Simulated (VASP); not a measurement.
# GeTeO in VASP: relaxation of cell and atoms with PBE

Aim: the relaxation of cell and atoms of GeTeO with PBE.

All numbers are computed with VASP 6.6.1; they aren't measurements. Logs are shortened: lines on timing, memory, paths and dates and some standing lists are left out, and cuts for length are marked.

## Step 1: The cell of the first run

The cell holds a slab with vacuum, 3 atoms: a = 3.269 Å, b = 3.269 Å, c = 18.000 Å, α = 90.00°, β = 90.00°, γ = 120.00°.

## Step 2: Relaxation of cell and atoms, PBE

Contents of INCAR:

```
PREC = Accurate
ENCUT = 700
EDIFF = 1E-7
ISMEAR = -1
SIGMA = 0.02
LREAL = False
LASPH = True
NELM = 120
ALGO = Normal
ISIF = 3
LWAVE = False
LCHARG = False
LDIPOL = True
IDIPOL = 3
DIPOL = 0.5 0.5 0.500
GGA = PE
IBRION = 2
NSW = 80
EDIFFG = -0.005
GGA_COMPAT = False
NELMIN = 4
NELMDL = -8
LATTICE_CONSTRAINTS = .TRUE. .TRUE. .FALSE.
```

Contents of KPOINTS:

```
regular mesh
0
Gamma
  12 12 1
```

Contents of POSCAR:

```
GeTeO
1.0
    3.2691410400      0.0000000000      0.0000000000
   -1.6345705200      2.8311591892      0.0000000000
    0.0000000000      0.0000000000     18.0000000000
Ge O Te
1 1 1
Direct
    0.0000000000      0.0000000000      0.5000000000
    0.3333333333      0.6666666667      0.5737986847
    0.6666666667      0.3333333333      0.4262013153
```

Potentials or basis: VASP PAW PBE potentials, release 64 (Ge_d, O, Te).

Launch:

```sh
$ cat potpaw_PBE.64/Ge_d/POTCAR potpaw_PBE.64/O/POTCAR potpaw_PBE.64/Te/POTCAR > POTCAR
$ mpirun -np 1 vasp_std > vasp.out
```

OUTCAR:

```text
PREC = Accurate
   ENCUT = 700
   EDIFF = 1E-7
   ISMEAR = -1
   LREAL = False
   LASPH = True
   NELM = 120
   ISIF = 3
   GGA = PE
   IBRION = 2
   NSW = 80
   EDIFFG = -0.005
   NELMIN = 4
   NELMDL = -8

 ion  position               nearest neighbor table
   1  0.000  0.000  0.500-   2 2.31   3 2.31   3 2.31   2 2.31   3 2.31   2 2.31
   2  0.333  0.667  0.574-   1 2.31   1 2.31   1 2.31
   3  0.667  0.333  0.426-   1 2.31   1 2.31   1 2.31

  LATTYP: Found a hexagonal cell.
 ALAT       =     3.2691410400
 C/A-ratio  =     5.5060334748

  Lattice vectors:

 A1 = (   3.2691410400,   0.0000000000,   0.0000000000)
 A2 = (  -1.6345705200,   2.8311591892,   0.0000000000)
 A3 = (   0.0000000000,   0.0000000000,  18.0000000000)

Analysis of symmetry for initial positions (statically):
=====================================================================
 Subroutine PRICEL returns:
 Original cell was already a primitive cell.

 Routine SETGRP: Setting up the symmetry group for a
 hexagonal supercell.

 Subroutine GETGRP returns: Found  6 space group operations
 (whereof  6 operations were pure point group operations)
 out of a pool of 24 trial point group operations.

The static configuration has the point symmetry C_3v.

Analysis of symmetry for dynamics (positions and initial velocities):
=====================================================================
 Subroutine PRICEL returns:
 Original cell was already a primitive cell.

 Routine SETGRP: Setting up the symmetry group for a
 hexagonal supercell.

 Subroutine GETGRP returns: Found  6 space group operations
 (whereof  6 operations were pure point group operations)
 out of a pool of 24 trial point group operations.

The dynamic configuration has the point symmetry C_3v.

 Subroutine INISYM returns: Found  6 space group operations
 (whereof  6 operations are pure point group operations),
 and found     1 'primitive' translations

----------------------------------------------------------------------------------------

                                     Primitive cell

  volume of cell :     166.5983

  direct lattice vectors                    reciprocal lattice vectors
     3.269141040  0.000000000  0.000000000     0.305890749  0.176606106  0.000000000
    -1.634570520  2.831159189  0.000000000     0.000000000  0.353212212  0.000000000
     0.000000000  0.000000000 18.000000000     0.000000000  0.000000000  0.055555556

  length of vectors
     3.269141040  3.269141040 18.000000000     0.353212212  0.353212212  0.055555556

  position of ions in fractional coordinates (direct lattice)
     0.000000000  0.000000000  0.500000000
     0.333333333  0.666666667  0.573798685
     0.666666667  0.333333333  0.426201315

  ion indices of the primitive-cell ions
   primitive index   ion index
                 1           1
                 2           2
                 3           3

----------------------------------------------------------------------------------------

 KPOINTS: regular mesh

Automatic generation of k-mesh.
 Grid dimensions read from file:
 generate k-points for:   12   12    1

 Generating k-lattice:

  Cartesian coordinates                     Fractional coordinates (reciprocal lattice)
     0.025490896  0.014717176  0.000000000     0.083333333  0.000000000  0.000000000
     0.000000000  0.029434351  0.000000000     0.000000000  0.083333333  0.000000000
     0.000000000  0.000000000  0.055555556     0.000000000  0.000000000  1.000000000

  Length of vectors
     0.029434351  0.029434351  0.055555556

  Shift w.r.t. Gamma in fractional coordinates (k-lattice)
     0.000000000  0.000000000  0.000000000

 Subroutine IBZKPT returns following result:
 ===========================================

 Found     19 irreducible k-points:

 Following reciprocal coordinates:
            Coordinates               Weight
  0.000000  0.000000  0.000000      1.000000
  0.083333 -0.000000  0.000000      6.000000
  0.166667 -0.000000  0.000000      6.000000
  0.250000 -0.000000  0.000000      6.000000
  0.333333 -0.000000  0.000000      6.000000
  0.416667 -0.000000  0.000000      6.000000
[... 11 lines left out ...]
  0.333333  0.250000  0.000000     12.000000
  0.333333  0.333333  0.000000      2.000000
   k-points           NKPTS =     19   k-points in BZ     NKDIM =     19   number of bands    NBANDS=     17
   number of dos      NEDOS =    301   number of ions     NIONS =      3
   total plane-waves  NPLWV = 125440
   dimension x,y,z NGX =    28 NGY =   28 NGZ =  160
   dimension x,y,z NGXF=    56 NGYF=   56 NGZF=  320
   ions per type =               1   1   1
   NGX,Y,Z   is equivalent  to a cutoff of  14.24, 14.24, 14.78 a.u.
   NGXF,Y,Z  is equivalent  to a cutoff of  28.48, 28.48, 29.55 a.u.
 SYSTEM =  unknown system
   PREC   = accura    normal or accurate (medium, high low for compatibility)
   ISTART =      0    job   : 0-new  1-cont  2-samecut
   ICHARG =      2    charge: 1-file 2-atom 10-const
   ISPIN  =      1    spin polarized calculation?
   LNONCOLLINEAR =      F non collinear calculations
   LSORBIT =      F    spin-orbit coupling
   LASPH  =      T    aspherical Exc in radial PAW
   ENCUT  =  700.0 eV  51.45 Ry    7.17 a.u.   7.05  7.05 38.83*2*pi/ulx,y,z
   NELM   =    120;   NELMIN=  4; NELMDL= -8     # of ELM steps
   EDIFF  = 0.1E-06   stopping-criterion for ELM
   LREAL  =      F    real-space projection
   EDIFFG = -.5E-02   stopping-criterion for IOM
   NSW    =     80    number of steps for IOM
   IBRION =      2    ionic relax: 0-MD 1-quasi-New 2-CG
   NFREE  =      1    steps in history (QN), initial steepest desc. (CG)
   ISIF   =      3    stress and relaxation
   ISYM   =      2    0-nonsym 1-usesym 2-fastsym
   POTIM  = 0.5000    time-step for ionic-motion
   TEBEG  =    0.0;   TEEND  =   0.0 temperature during run
   PSTRESS=    0.0 pullay stress
   NELECT =      26.0000    total number of electrons
   NUPDOWN=      -1.0000    fix difference up-down
   EMIN   =  10.00;   EMAX   =-10.00  energy-range for DOS
   EFERMI =   0.00;   METHOD = LEGACY
   ISMEAR =    -1;   SIGMA  =   0.02  broadening in eV -4-tet -1-fermi 0-gaus
   EFERMI_NEDOS =   21; number of points for ismear=-14 and -15
   IALGO  =     38    algorithm
   IMIX   =      4    mixing-type and parameters
     AMIX     =   0.40;   BMIX     =  1.00
     AMIX_MAG =   1.60;   BMIX_MAG =  1.00
  volume/ion in A,a.u.               =      55.53       374.75
  Fermi-wavevector in a.u.,A,eV,Ry     =   0.881406  1.665615 10.570037  0.776876
  Thomas-Fermi vector in A             =   2.001897
   LORBIT       =      0    0 simple, 1 ext, 2 COOP (PROOUT), +10 PAW based schemes
   GGA     = PE    functional components
   LHFCALC =     F    Hartree Fock is set to
   AEXX    =    0.0000 exact exchange contribution
   IVDW    =     0    specifies the selected vdW correction
   LEPSILON=     F    determine dielectric tensor
   LRPA    =     F    only Hartree local field effects (RPA)
 conjugate gradient relaxation of ions
 non-spin polarized calculation
  energy-cutoff  :      700.00
  volume of cell :      166.60
 maximum number of plane-waves:      7030
   NGX = 15   NGY = 15   NGZ = 77

--------------------------------------- Ionic step        1  -------------------------------------------

 number of electron      25.9999997 magnetization

 Free energy of the ion-electron system (eV)
  ---------------------------------------------------
  ext. energy  EPLUGINS =         0.00000000
  ---------------------------------------------------
  free energy    TOTEN  =        -9.64017485 eV

  energy without entropy =       -9.63922591  energy(sigma->0) =       -9.63970038

------------------------ aborting loop because EDIFF is reached ----------------------------------------

  FORCE on cell =-STRESS in cart. coord.  units (eV):
  Direction    XX          YY          ZZ          XY          YZ          ZX
  --------------------------------------------------------------------------------------
  -------------------------------------------------------------------------------------
  Total       13.2586704     13.2586704      7.3393957      0.0000000      0.0000000      0.0000000
  in kB      127.5087842    127.5087842     70.5830520      0.0000000      0.0000000      0.0000000
  external PRESSURE =     108.5335401 kB  Pullay stress =       0.0000000 kB
[... 92 lines left out ...]
  FREE ENERGIE OF THE ION-ELECTRON SYSTEM (eV)
  ---------------------------------------------------
  free  energy   TOTEN  =       -12.6624520134 eV

  energy  without entropy=      -12.6602980978  energy(sigma->0) =      -12.66137506

 dipolmoment           0.000000      0.000000     -0.004775 electrons x Angstroem

[... ionic steps 4 to 36 ...]

--------------------------------------- Ionic step       37  -------------------------------------------

 number of electron      25.9999992 magnetization

------------------------ aborting loop because EDIFF is reached ----------------------------------------
[... 69 lines left out ...]
--------------------------------------- Ionic step       39  -------------------------------------------

 number of electron      25.9999992 magnetization

 dipolmoment           0.000000      0.000000      0.045254 electrons x Angstroem

 Free energy of the ion-electron system (eV)
  ---------------------------------------------------
  ext. energy  EPLUGINS =         0.00000000
  ---------------------------------------------------
  free energy    TOTEN  =       -13.88476808 eV

  energy without entropy =      -13.87918800  energy(sigma->0) =      -13.88197804

 E-fermi :  -1.4778     XC(G=0):  -4.3080

 val. band max:       -1.4952901946   @ k =   0.2500   0.0833   0.0000
 cond. band min:      -1.4640841857   @ k =   0.3333   0.1667   0.0000
 fundamental gap:      0.0312060088
 Fermi energy:        -1.4777796175

 k-point     1 :       0.0000    0.0000    0.0000
  band No.  band energies     occupation
      1     -26.0836      2.00000
      2     -26.0836      2.00000
      3     -26.0632      2.00000
      4     -26.0176      2.00000
      5     -26.0176      2.00000
      6     -20.7895      2.00000
[... 359 lines left out ...]
      6     -19.6928      2.00000
[... 9 lines left out ...]
     16       2.4463      0.00000
     17       3.6211      0.00000

------------------------ aborting loop because EDIFF is reached ----------------------------------------

 vacuum level on the upper side and lower side of the slab       (xc-potential included)         0.390        -0.529

  FORCE on cell =-STRESS in cart. coord.  units (eV):
  Direction    XX          YY          ZZ          XY          YZ          ZX
  --------------------------------------------------------------------------------------
  -------------------------------------------------------------------------------------
  Total        0.0046625      0.0046625     -0.0293773     -0.0000000      0.0000000      0.0000000
  in kB        0.0461014      0.0461014     -0.2904755     -0.0000000      0.0000000      0.0000000
  external PRESSURE =      -0.0660909 kB  Pullay stress =       0.0000000 kB
[... 18 lines left out ...]
  FREE ENERGIE OF THE ION-ELECTRON SYSTEM (eV)
  ---------------------------------------------------
  free  energy   TOTEN  =       -13.8847680850 eV

  energy  without entropy=      -13.8791879965  energy(sigma->0) =      -13.88197804

 reached required accuracy - stopping structural energy minimisation

 vacuum level on the upper side and lower side of the slab         4.518         3.579
```

Wall time 28 min (1 thread of Intel Xeon 6975P-C (Granite Rapids), shared host); peak memory 0.45 GiB.

Results:

* Free energy: -13.8848 eV
* Relaxed cell: a = 3.224 Å, b = 3.224 Å, c = 18.000 Å, α = 90.00°, β = 90.00°, γ = 120.00°
* Space group after relaxing (to 0.1 Å): P3m1 (No. 156)
* Energy gained by relaxing: 1414.9 meV/atom
* Ionic steps: 39
* Largest force after relaxing: 0.005 eV/Å
* Band gap on the k mesh: zero (bands 13 and 14 overlap by 3.13 eV)

Forces in eV/Å, atoms in the order of the input:
```
Ge   0.000  0.000  0.004
O    0.000  0.000  0.001
Te   0.000  0.000 -0.005
```

The path:
```
step  energy change (eV)  largest force (eV/Å)  pressure (GPa)  volume (Å³)
   1              0.0000               11.5281           10.85       166.60
   2             -2.2022                0.7520           -3.74       245.21
   3             -3.0223                1.7468           -2.08       204.28
   4             -3.0230                1.8175           -1.99       203.48
   5             -3.0220                1.9398           -1.86       202.49
   6             -3.5477                1.7051           -0.39       185.20
   7             -3.6785                1.6777            3.25       166.54
   8             -3.7136                1.5222            1.66       172.85
   9             -3.7147                1.5785            1.88       171.88
  10             -3.8951                1.0516            1.52       171.64
  11             -3.9795                1.3715            1.39       171.34
  12             -4.0730                0.3362           -0.91       179.50
  13             -4.0760                0.4926           -0.60       178.21
  14             -4.1741                0.2818           -0.43       171.90
  15             -4.2154                0.5416           -0.26       164.95
  16             -4.2159                0.4356            1.08       159.91
  17             -4.2278                0.2060            0.39       162.36
  18             -4.2343                0.1403            0.19       163.67
  19             -4.2359                0.1486            0.03       164.83
  20             -4.2388                0.1060           -0.01       164.40
  21             -4.2436                0.0541           -0.10       163.08
  22             -4.2440                0.0890           -0.13       162.65
  23             -4.2402                0.1955            0.45       159.84
  24             -4.2445                0.0217            0.02       161.92
  25             -4.2445                0.0202            0.03       161.91
  26             -4.2446                0.0134            0.01       162.11
  27             -4.2446                0.0159           -0.01       162.13
  28             -4.2446                0.0140            0.01       162.11
  29             -4.2445                0.0201           -0.06       162.35
  30             -4.2446                0.0059           -0.02       162.17
  31             -4.2446                0.0059           -0.02       162.12
  32             -4.2446                0.0111           -0.01       162.08
  33             -4.2446                0.0079           -0.03       162.10
  34             -4.2446                0.0051            0.00       162.03
  35             -4.2446                0.0061           -0.01       162.05
  36             -4.2446                0.0052            0.00       162.04
  37             -4.2446                0.0060           -0.01       162.04
  38             -4.2446                0.0052           -0.01       162.04
  39             -4.2446                0.0047           -0.01       162.04
```

Final structure:
```xyz
3
Lattice="3.2241 0.0000 0.0000 -1.6120 2.7921 0.0000 0.0000 0.0000 18.0000" Properties=species:S:1:pos:R:3 pbc="T T T"
Ge    0.0000    0.0000    9.6756
O     0.0000    1.8614   10.5022
Te    1.6120    0.9307    6.8222
```

Levels at points of the mesh, in eV from the Fermi level:
| k point | band 11 | band 12 | band 13 | band 14 | band 15 | band 16 |
| --- | --- | --- | --- | --- | --- | --- |
| (0.00, 0.00, 0.00) | -3.16 | -1.51 | 2.46 | 3.99 | 3.99 | 4.78 |
| (0.50, 0.00, 0.00) | -3.99 | -1.69 | -0.48 | 1.23 | 2.46 | 4.19 |

Caveat: the relaxation moved the vacuum too, so the length across it says nothing of the material; spin-orbit coupling is left out, which moves the levels of the heavy elements.

The gap in the log of VASP goes by the Fermi energy; the results here count the filled bands.